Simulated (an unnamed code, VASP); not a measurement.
Two plane-wave programs on HfSc3

File INCAR:

```
PREC     = Accurate       # precision mode
ENCUT    = 600            # plane-wave cutoff, eV
EDIFF    = 1E-6           # SCF threshold, eV
ISMEAR   = 0              # smearing method
SIGMA    = 0.1            # smearing width, eV
LREAL    = F              # projectors in reciprocal space
LASPH    = T              # aspherical terms in the spheres
NELM     = 60             # most SCF steps
ALGO     = Normal         # electronic algorithm
ISIF     = 3              # what is computed and relaxed
LWAVE    = F              # write WAVECAR
LCHARG   = F              # write CHGCAR
GGA      = PE             # functional
IBRION   = 2              # ionic algorithm
NSW      = 90             # ionic steps
EDIFFG   = -0.04          # ionic threshold
```

The input KPOINTS:

```
regular mesh
0
Gamma
  6 6 6
```

File POSCAR:

```
HfSc3
1.0
   -2.0574217407      2.0574217407      4.5957992129
    2.0574217407     -2.0574217407      4.5957992129
    2.0574217407      2.0574217407     -4.5957992129
Hf Sc
1 3
Direct
    0.0000000000      0.0000000000      0.0000000000
    0.5000000000      0.5000000000      0.0000000000
    0.2500000000      0.7500000000      0.5000000000
    0.7500000000      0.2500000000      0.5000000000
```

Input for the unnamed code:

```yaml
crystal:
  lattice:
    - [-2.0574217407, 2.0574217407, 4.5957992129]
    - [2.0574217407, -2.0574217407, 4.5957992129]
    - [2.0574217407, 2.0574217407, -4.5957992129]
  atoms:
    - { symbol: Hf, position: [0.0, 0.0, 0.0] }
    - { symbol: Sc, position: [0.5, 0.5, 0.0] }
    - { symbol: Sc, position: [0.25, 0.75, 0.5] }
    - { symbol: Sc, position: [0.75, 0.25, 0.5] }
basis:
  ecutwfc: 420
kpoints:
  mp_grid: { grid: [6, 6, 6] }
hamiltonian:
  xc: pbe
scf:
  occupations: { method: gaussian, width: 0.1 }
  lower_state_search: "off"
output:
  forces: true
  stress: true
  eigenvalues: true
relax:
  adjacent_minimum: "off"
  f_tol: 0.04
  max_steps: 70
  cell: { stress_tol: 0.4 }
```

Alike in both runs: task relaxation of cell and atoms; functional PBE; k mesh 6 × 6 × 6; occupations gaussian, width 0.1 eV; no spin polarisation.

```csv
,VASP,unnamed code
version,VASP 6.6.1,unnamed code
potentials or method,"VASP PAW PBE potentials, release 64 (Hf_pv, Sc_sv), cutoff 600 eV","scalar-relativistic, plane waves, PAW"
valence electrons in the cell,43,59
```

The unnamed code gave:

- gap on the k mesh at the Fermi level, each at its own relaxed structure (eV): none
- relaxed volume (Å³/atom): 23.56
- relaxed cell length with the largest relative difference (Å): 5.567

Question: Which values does VASP return?

Answer: gap on the k mesh at the Fermi level, each at its own relaxed structure (eV): none; relaxed volume (Å³/atom): 23.67; relaxed cell length with the largest relative difference (Å): 5.568.

A gap of «none» marks a metal or a gap that the smearing closes. VASP's potentials hold 43 valence electrons a cell and the unnamed code's 59, so a difference there can come from the potentials and not from the codes.

Neither program's run includes spin-orbit coupling. Noted on VASP's run: the volume moved by over 15 %.

Run times:

- unnamed code: 39 s of wall time on 1 thread of an Arm Neoverse V2, started by `dft run input.yaml --threads 1 --pin off --max-ram 2560MiB --backend cpu --events-out ev --progress --plain --runs-dir out`.

Each run was timed once on a host shared with other jobs, which can slow it. The unnamed code's time covers its whole relaxation, of 6 steps. The unnamed code was a development build. These times show the scale of the cost.
